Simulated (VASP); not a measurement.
# WSe2 in VASP: single point with LDA

Aim: the single point of WSe2 with LDA.

Program: VASP 6.6.1. These are calculated values, not measurements. Logs are shortened: lines on timing, memory, paths and dates and some standing lists are left out, and cuts for length are marked.

## Step 1: The cell of the first run

The cell holds a slab with vacuum, 3 atoms: a = 3.233 Å, b = 3.233 Å, c = 25.940 Å, α = 90.00°, β = 90.00°, γ = 120.00°.

## Step 2: Single point, LDA

File INCAR:

```
SYSTEM = WSe2
PREC = Accurate ; ENCUT = 400
EDIFF = 1E-6 ; ISMEAR = 0
SIGMA = 0.04 ; LREAL = .False.
LASPH = .True. ; NELM = 120
ALGO = Normal ; ISIF = 2
LWAVE = .False. ; LCHARG = .True.
LDIPOL = .True. ; IDIPOL = 3
DIPOL = 0.5 0.5 0.361 ; GGA = CA
LELF = .True. ; LVHAR = .True.
LVACPOTAV = .True. ; NBANDS = 20
GGA_COMPAT = .False. ; NELMDL = -8
```

File KPOINTS:

```
regular mesh
0
Gamma
  12 12 1
  0 0 0
```

File POSCAR:

```
WSe2
1.0
    3.2332843406      0.0000000000      0.0000000000
   -1.6166421703      2.8001063766      0.0000000000
    0.0000000000      0.0000000000     25.9400000000
Se W
2 1
Direct
    0.6666666667      0.3333333333      0.2963773072
    0.6666666667      0.3333333333      0.4251218025
    0.3333333333      0.6666666667      0.3607750721
```

Potentials or basis: VASP PAW LDA potentials, release 64 (Se, W_sv).

Command:

```console
> cat potpaw_LDA.64/Se/POTCAR potpaw_LDA.64/W_sv/POTCAR > POTCAR
> mpirun -np 1 vasp_std > vasp.out
```

OUTCAR:

```text
SYSTEM = WSe2
   PREC = Accurate
   ENCUT = 400
   EDIFF = 1E-6
   ISMEAR = 0
   LREAL = .False.
   LASPH = .True.
   NELM = 120
   ISIF = 2
   GGA = CA
   NELMDL = -8

 ion  position               nearest neighbor table
   1  0.667  0.333  0.296-   3 2.51   3 2.51   3 2.51
   2  0.667  0.333  0.425-   3 2.50   3 2.50   3 2.50
   3  0.333  0.667  0.361-   2 2.50   2 2.50   2 2.50   1 2.51   1 2.51   1 2.51

  LATTYP: Found a hexagonal cell.
 ALAT       =     3.2332843406
 C/A-ratio  =     8.0228019770

  Lattice vectors:

 A1 = (   3.2332843406,   0.0000000000,   0.0000000000)
 A2 = (  -1.6166421703,   2.8001063766,   0.0000000000)
 A3 = (   0.0000000000,   0.0000000000,  25.9400000000)

Analysis of symmetry for initial positions (statically):
=====================================================================
 Subroutine PRICEL returns:
 Original cell was already a primitive cell.

 Routine SETGRP: Setting up the symmetry group for a
 hexagonal supercell.

 Subroutine GETGRP returns: Found  6 space group operations
 (whereof  6 operations were pure point group operations)
 out of a pool of 24 trial point group operations.

The static configuration has the point symmetry C_3v.

Analysis of symmetry for dynamics (positions and initial velocities):
=====================================================================
 Subroutine PRICEL returns:
 Original cell was already a primitive cell.

 Routine SETGRP: Setting up the symmetry group for a
 hexagonal supercell.

 Subroutine GETGRP returns: Found  6 space group operations
 (whereof  6 operations were pure point group operations)
 out of a pool of 24 trial point group operations.

The dynamic configuration has the point symmetry C_3v.

 Subroutine INISYM returns: Found  6 space group operations
 (whereof  6 operations are pure point group operations),
 and found     1 'primitive' translations

----------------------------------------------------------------------------------------

                                     Primitive cell

  volume of cell :     234.8488

  direct lattice vectors                    reciprocal lattice vectors
     3.233284341  0.000000000  0.000000000     0.309283037  0.178564645  0.000000000
    -1.616642170  2.800106377  0.000000000     0.000000000  0.357129289  0.000000000
     0.000000000  0.000000000 25.940000000     0.000000000  0.000000000  0.038550501

  length of vectors
     3.233284341  3.233284341 25.940000000     0.357129289  0.357129289  0.038550501

  position of ions in fractional coordinates (direct lattice)
     0.666666667  0.333333333  0.296377307
     0.666666667  0.333333333  0.425121803
     0.333333333  0.666666667  0.360775072

  ion indices of the primitive-cell ions
   primitive index   ion index
                 1           1
                 2           2
                 3           3

----------------------------------------------------------------------------------------

 KPOINTS: regular mesh

Automatic generation of k-mesh.
 Grid dimensions read from file:
 generate k-points for:   12   12    1

 Generating k-lattice:

  Cartesian coordinates                     Fractional coordinates (reciprocal lattice)
     0.025773586  0.014880387  0.000000000     0.083333333  0.000000000  0.000000000
     0.000000000  0.029760774  0.000000000     0.000000000  0.083333333  0.000000000
     0.000000000  0.000000000  0.038550501     0.000000000  0.000000000  1.000000000

  Length of vectors
     0.029760774  0.029760774  0.038550501

  Shift w.r.t. Gamma in fractional coordinates (k-lattice)
     0.000000000  0.000000000  0.000000000

 Subroutine IBZKPT returns following result:
 ===========================================

 Found     19 irreducible k-points:

 Following reciprocal coordinates:
            Coordinates               Weight
  0.000000  0.000000  0.000000      1.000000
  0.083333 -0.000000  0.000000      6.000000
  0.166667 -0.000000  0.000000      6.000000
  0.250000 -0.000000  0.000000      6.000000
  0.333333 -0.000000  0.000000      6.000000
  0.416667 -0.000000  0.000000      6.000000
[... 11 lines left out ...]
  0.333333  0.250000  0.000000     12.000000
  0.333333  0.333333  0.000000      2.000000
   k-points           NKPTS =     19   k-points in BZ     NKDIM =     19   number of bands    NBANDS=     20
   number of dos      NEDOS =    301   number of ions     NIONS =      3
   total plane-waves  NPLWV = 103680
   dimension x,y,z NGX =    24 NGY =   24 NGZ =  180
   dimension x,y,z NGXF=    48 NGYF=   48 NGZF=  360
   ions per type =               2   1
   NGX,Y,Z   is equivalent  to a cutoff of  12.34, 12.34, 11.54 a.u.
   NGXF,Y,Z  is equivalent  to a cutoff of  24.68, 24.68, 23.07 a.u.
 SYSTEM =  WSe2
   PREC   = accura    normal or accurate (medium, high low for compatibility)
   ISTART =      0    job   : 0-new  1-cont  2-samecut
   ICHARG =      2    charge: 1-file 2-atom 10-const
   ISPIN  =      1    spin polarized calculation?
   LNONCOLLINEAR =      F non collinear calculations
   LSORBIT =      F    spin-orbit coupling
   LASPH  =      T    aspherical Exc in radial PAW
   ENCUT  =  400.0 eV  29.40 Ry    5.42 a.u.   5.27  5.27 42.30*2*pi/ulx,y,z
   NELM   =    120;   NELMIN=  2; NELMDL= -8     # of ELM steps
   EDIFF  = 0.1E-05   stopping-criterion for ELM
   LREAL  =      F    real-space projection
   EDIFFG = 0.1E-04   stopping-criterion for IOM
   NSW    =      0    number of steps for IOM
   IBRION =     -1    ionic relax: 0-MD 1-quasi-New 2-CG
   NFREE  =      0    steps in history (QN), initial steepest desc. (CG)
   ISIF   =      2    stress and relaxation
   ISYM   =      2    0-nonsym 1-usesym 2-fastsym
   POTIM  = 0.5000    time-step for ionic-motion
   TEBEG  =    0.0;   TEEND  =   0.0 temperature during run
   PSTRESS=    0.0 pullay stress
   NELECT =      26.0000    total number of electrons
   NUPDOWN=      -1.0000    fix difference up-down
   EMIN   =  10.00;   EMAX   =-10.00  energy-range for DOS
   EFERMI =   0.00;   METHOD = LEGACY
   ISMEAR =     0;   SIGMA  =   0.04  broadening in eV -4-tet -1-fermi 0-gaus
   EFERMI_NEDOS =   21; number of points for ismear=-14 and -15
   IALGO  =     38    algorithm
   IMIX   =      4    mixing-type and parameters
     AMIX     =   0.40;   BMIX     =  1.00
     AMIX_MAG =   1.60;   BMIX_MAG =  1.00
  volume/ion in A,a.u.               =      78.28       528.28
  Fermi-wavevector in a.u.,A,eV,Ry     =   0.786086  1.485486  8.407455  0.617930
  Thomas-Fermi vector in A             =   1.890553
   LORBIT       =      0    0 simple, 1 ext, 2 COOP (PROOUT), +10 PAW based schemes
   GGA     = CA    functional components
   LHFCALC =     F    Hartree Fock is set to
   AEXX    =    0.0000 exact exchange contribution
   IVDW    =     0    specifies the selected vdW correction
   LEPSILON=     F    determine dielectric tensor
   LRPA    =     F    only Hartree local field effects (RPA)
 non-spin polarized calculation
 Gauss-broadening in eV      SIGMA  =   0.04
  energy-cutoff  :      400.00
  volume of cell :      234.85
 maximum number of plane-waves:      4295
 NGX is ok and might be reduce to    24
   NGX = 11   NGY = 11   NGZ = 85

 dipolmoment           0.000000      0.000000     -0.000001 electrons x Angstroem

 number of electron      26.0000001 magnetization

 dipolmoment           0.000000      0.000000      0.000066 electrons x Angstroem

 Free energy of the ion-electron system (eV)
  ---------------------------------------------------
  ext. energy  EPLUGINS =         0.00000000
  ---------------------------------------------------
  free energy    TOTEN  =       -24.12052352 eV

  energy without entropy =      -24.12052352  energy(sigma->0) =      -24.12052352

 E-fermi :  -2.2180     XC(G=0):  -3.2098

 val. band max:       -2.4430201679   @ k =   0.3333   0.3333   0.0000
 cond. band min:      -0.7693186079   @ k =   0.1667   0.1667   0.0000
 fundamental gap:      1.6737015600
 Fermi energy:        -2.2179654492

 k-point     1 :       0.0000    0.0000    0.0000
  band No.  band energies     occupation
      1     -75.9054      2.00000
      2     -40.4671      2.00000
      3     -40.2727      2.00000
      4     -40.2727      2.00000
      5     -17.4607      2.00000
      6     -16.1304      2.00000
[... 12 lines left out ...]
     19       2.5144      0.00000
     20       2.9642      0.00000

 k-point     2 :       0.0833   -0.0000    0.0000
  band No.  band energies     occupation
      1     -75.9045      2.00000
      2     -40.4633      2.00000
      3     -40.2925      2.00000
      4     -40.2773      2.00000
      5     -17.3474      2.00000
      6     -16.0742      2.00000
[... 12 lines left out ...]
     19       2.6595      0.00000
     20       3.1535      0.00000

 k-point     3 :       0.1667   -0.0000    0.0000
  band No.  band energies     occupation
      1     -75.9019      2.00000
      2     -40.4528      2.00000
      3     -40.3462      2.00000
      4     -40.2898      2.00000
      5     -17.0220      2.00000
      6     -15.9131      2.00000
[... 12 lines left out ...]
     19       3.0658      0.00000
     20       3.5766      0.00000

 k-point     4 :       0.2500   -0.0000    0.0000
  band No.  band energies     occupation
      1     -75.8984      2.00000
      2     -40.4385      2.00000
      3     -40.4187      2.00000
      4     -40.3069      2.00000
      5     -16.5305      2.00000
      6     -15.6723      2.00000
[... 12 lines left out ...]
     19       3.6829      0.00000
     20       4.2107      0.00000

 k-point     5 :       0.3333   -0.0000    0.0000
  band No.  band energies     occupation
      1     -75.8949      2.00000
      2     -40.4902      2.00000
      3     -40.4241      2.00000
      4     -40.3239      2.00000
      5     -15.9606      2.00000
      6     -15.4005      2.00000
[... 12 lines left out ...]
     19       4.3334      0.00000
     20       4.3953      0.00000

 k-point     6 :       0.4167   -0.0000    0.0000
  band No.  band energies     occupation
      1     -75.8924      2.00000
      2     -40.5420      2.00000
      3     -40.4136      2.00000
      4     -40.3363      2.00000
      5     -15.4651      2.00000
      6     -15.1756      2.00000
[... 12 lines left out ...]
     19       4.5510      0.00000
     20       4.5950      0.00000

 k-point     7 :       0.5000   -0.0000    0.0000
  band No.  band energies     occupation
      1     -75.8914      2.00000
      2     -40.5609      2.00000
      3     -40.4097      2.00000
      4     -40.3408      2.00000
      5     -15.2586      2.00000
      6     -15.0863      2.00000
[... 12 lines left out ...]
     19       4.7000      0.00000
     20       4.8038      0.00000
[... 162 lines left out ...]
 k-point    15 :       0.3333    0.1667    0.0000
  band No.  band energies     occupation
      1     -75.8914      2.00000
      2     -40.5249      2.00000
      3     -40.4097      2.00000
      4     -40.3779      2.00000
      5     -15.2936      2.00000
      6     -15.0792      2.00000
[... 12 lines left out ...]
     19       5.2799      0.00000
     20       5.4733      0.00000

 k-point    16 :       0.4167    0.1667    0.0000
  band No.  band energies     occupation
      1     -75.8906      2.00000
      2     -40.5374      2.00000
      3     -40.4064      2.00000
      4     -40.3858      2.00000
      5     -15.1117      2.00000
      6     -14.9966      2.00000
[... 12 lines left out ...]
     19       5.7753      0.00000
     20       5.9322      0.00000

 k-point    17 :       0.2500    0.2500    0.0000
  band No.  band energies     occupation
      1     -75.8914      2.00000
      2     -40.5078      2.00000
      3     -40.4097      2.00000
      4     -40.3954      2.00000
      5     -15.3049      2.00000
      6     -15.0769      2.00000
[... 12 lines left out ...]
     19       5.1607      0.00000
     20       5.4995      0.00000

 k-point    18 :       0.3333    0.2500    0.0000
  band No.  band energies     occupation
      1     -75.8901      2.00000
      2     -40.5113      2.00000
      3     -40.4243      2.00000
      4     -40.4044      2.00000
      5     -15.0265      2.00000
      6     -14.9424      2.00000
[... 12 lines left out ...]
     19       4.8714      0.00000
     20       6.0362      0.00000

 k-point    19 :       0.3333    0.3333    0.0000
  band No.  band energies     occupation
      1     -75.8897      2.00000
      2     -40.4887      2.00000
      3     -40.4590      2.00000
      4     -40.4025      2.00000
      5     -14.9259      2.00000
      6     -14.8889      2.00000
[... 12 lines left out ...]
     19       4.2442      0.00000
     20       6.2510      0.00000

------------------------ aborting loop because EDIFF is reached ----------------------------------------

 vacuum level on the upper side and lower side of the slab       (xc-potential included)        -0.115        -0.113

  FORCE on cell =-STRESS in cart. coord.  units (eV):
  Direction    XX          YY          ZZ          XY          YZ          ZX
  --------------------------------------------------------------------------------------
  -------------------------------------------------------------------------------------
  Total        0.6529368      0.6529368      0.3597632      0.0000000      0.0000000      0.0000000
  in kB        4.4544424      4.4544424      2.4543635      0.0000000      0.0000000      0.0000000
  external PRESSURE =       3.7877495 kB  Pullay stress =       0.0000000 kB

 VOLUME and BASIS-vectors are now :
 -----------------------------------------------------------------------------
  energy-cutoff  :      400.00
  volume of cell :      234.85
      direct lattice vectors                 reciprocal lattice vectors
     3.233284341  0.000000000  0.000000000     0.309283037  0.178564645  0.000000000
    -1.616642170  2.800106377  0.000000000     0.000000000  0.357129289  0.000000000
     0.000000000  0.000000000 25.940000000     0.000000000  0.000000000  0.038550501

 POSITION                                       TOTAL-FORCE (eV/Angst)
 -----------------------------------------------------------------------------------
      1.61664      0.93337      7.68803        -0.000000     -0.000000     -0.105408
      1.61664      0.93337     11.02766         0.000000     -0.000000      0.125821
     -0.00000      1.86674      9.35851        -0.000000      0.000000     -0.020412
 -----------------------------------------------------------------------------------
    total drift:                               -0.000000      0.000000      0.000020

  FREE ENERGIE OF THE ION-ELECTRON SYSTEM (eV)
  ---------------------------------------------------
  free  energy   TOTEN  =       -24.1205235208 eV

  energy  without entropy=      -24.1205235208  energy(sigma->0) =      -24.12052352

 vacuum level on the upper side and lower side of the slab         2.919         2.918
```

Run time: 3.6 min. Hardware: 1 thread of Intel Xeon 8481C, shared host; peak memory 0.26 GiB.

Results:

```
Free energy                            : -24.1205 eV
Largest force                          : 0.126 eV/Å
Band gap on the k mesh                 : 1.67 eV (least direct gap 1.81 eV)
Ionisation potential of the upper face : 5.36 eV
```

Forces on the atoms (eV/Å):
```
Se   0.000  0.000 -0.105
Se   0.000  0.000  0.126
W    0.000  0.000 -0.020
```

Levels at points of the mesh, in eV from the valence-band top:
```csv
k point,band 10,band 11,band 12,band 13,band 14,band 15,band 16,band 17
"(0.00, 0.00, 0.00)",-2.32,-1.12,-1.12,-0.49,3.19,3.19,3.39,3.39
"(0.50, 0.00, 0.00)",-3.01,-2.21,-1.00,-0.74,2.65,2.93,3.81,4.61
```

Caveat: spin-orbit coupling is left out, which moves the levels of the heavy elements.
